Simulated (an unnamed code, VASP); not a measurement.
# TaTiTe4: VASP beside the unnamed code

File INCAR:

```
SYSTEM = TaTiTe4
  PREC = Accurate
  ENCUT = 520
  EDIFF = 1E-6
  ISMEAR = 0
  SIGMA = 0.05
  LREAL = .False.
  LASPH = .True.
  NELM = 150
  ALGO = Normal
  ISIF = 2
  LWAVE = .False.
  LCHARG = .False.
  ISPIN = 2
  MAGMOM = 0 0 0 0 0 0
  LORBIT = 11
  LMAXMIX = 4
  GGA = CA
  NBANDS = 36
```

KPOINTS

```
Automatic mesh
0
Gamma
  6 6 2
  0 0 0
```

File POSCAR:

```
TaTiTe4
1.0
    3.7363064900      0.0000000000      0.0000000000
   -1.8681532400      3.2357363300      0.0000000000
    0.0000000000      0.0000000000     14.1327793500
Ta Te Ti
1 4 1
Direct
    0.0000000000      0.0000000000      0.0000000000
    0.6666666667      0.3333333333      0.8719140000
    0.6666666667      0.3333333333      0.3771010000
    0.3333333333      0.6666666667      0.6228990000
    0.3333333333      0.6666666667      0.1280860000
    0.0000000000      0.0000000000      0.5000000000
```

Input for the unnamed code:

```yaml
crystal:
  lattice:
    - [3.73630649, 0.0, 0.0]
    - [-1.86815324, 3.23573633, 0.0]
    - [0.0, 0.0, 14.13277935]
  atoms:
    - { symbol: Ta, position: [0.0, 0.0, 0.0], spin: 1.0 }
    - { symbol: Te, position: [0.6666666667, 0.3333333333, 0.871914] }
    - { symbol: Te, position: [0.6666666667, 0.3333333333, 0.377101] }
    - { symbol: Te, position: [0.3333333333, 0.6666666667, 0.622899] }
    - { symbol: Te, position: [0.3333333333, 0.6666666667, 0.128086] }
    - { symbol: Ti, position: [0.0, 0.0, 0.5] }
basis:
  ecutwfc: 420
  ecutrho_ratio: 4
kpoints:
  mp_grid: { grid: [6, 6, 2] }
hamiltonian:
  xc: lda
  hubbard:
    sites:
      - { site: 0, l: d, u_eff: 0.0, starting_ns: [{ spin: up, occupation_matrix: s0up }, { spin: down, occupation_matrix: s0down }] }
    occupation_matrices:
      s0up:
        matrix:
          - [0.02, 0.0, 0.0, 0.0, 0.0]
          - [0.0, 0.02, 0.0, 0.0, 0.0]
          - [0.0, 0.0, 0.02, 0.0, 0.0]
          - [0.0, 0.0, 0.0, 0.02, 0.0]
          - [0.0, 0.0, 0.0, 0.0, 0.97]
      s0down:
        matrix:
          - [0.02, 0.0, 0.0, 0.0, 0.0]
          - [0.0, 0.02, 0.0, 0.0, 0.0]
          - [0.0, 0.0, 0.02, 0.0, 0.0]
          - [0.0, 0.0, 0.0, 0.02, 0.0]
          - [0.0, 0.0, 0.0, 0.0, 0.02]
    ns_hold: { iters: 12 }
scf:
  occupations: { method: gaussian, width: 0.05 }
  lower_state_search: "off"
  max_iter: 150
output:
  forces: true
  stress: true
  eigenvalues: true
  populations: true
  hubbard: { sites: [{ site: 0, l: d }] }
magnetization:
  spin_polarized: true
```

Alike in both runs: task single point; functional LDA; k mesh 6 × 6 × 2; occupations gaussian, width 0.05 eV; collinear spin.

```csv
,VASP,unnamed code
version,VASP 6.6.1,unnamed code
potentials or method,"VASP PAW LDA potentials, release 64 (Ta_pv, Te, Ti_sv)","scalar-relativistic, plane waves, PAW"
plane-wave cutoff (eV),520,420
valence electrons in the cell,47,89
```

```tsv
	VASP	unnamed code	unnamed code less VASP
gap on the k mesh at the Fermi level (eV)	none	none	-
pressure (GPa)	-4.5	-4.7	-0.18
traceless stress, the component that is largest in VASP (GPa)	-0.25	-0.32	-0.062
rms of the force components (eV/Å)	0.188	0.208	+0.0200
```

LDA's correlation is that of Perdew and Zunger in VASP and of Perdew and Wang (1992) in the unnamed code. Atom by atom the forces differ by 0.020 eV/Å (rms over components). A gap of «none» marks a metal or a gap that the smearing closes. VASP's potentials hold 47 valence electrons a cell and the unnamed code's 89, so a difference there can come from the potentials and not from the codes. The unnamed code's warnings: seeded moment not kept, specified occupation not kept, symmetry narrowed by occupation matrices.

Spin-orbit coupling is off throughout.

Time and hardware:

|  | VASP | unnamed code |
| --- | --- | --- |
| wall time | not given | 23 s |
| run on | 1 core | 4 threads |
| processor | AMD EPYC 7R13 (Zen 3) | Intel Xeon 6975P-C (Granite Rapids) |
| launch command | `mpirun -np 1 vasp_std > vasp.out` | `dft run input.yaml --threads 4 --pin off --max-ram 6144MiB --backend cpu --events-out ev --progress --plain --runs-dir out` |

Each run was timed once on a host shared with other jobs, which can slow it. A run may also have computed things that aren't shown. The unnamed code was a development build.
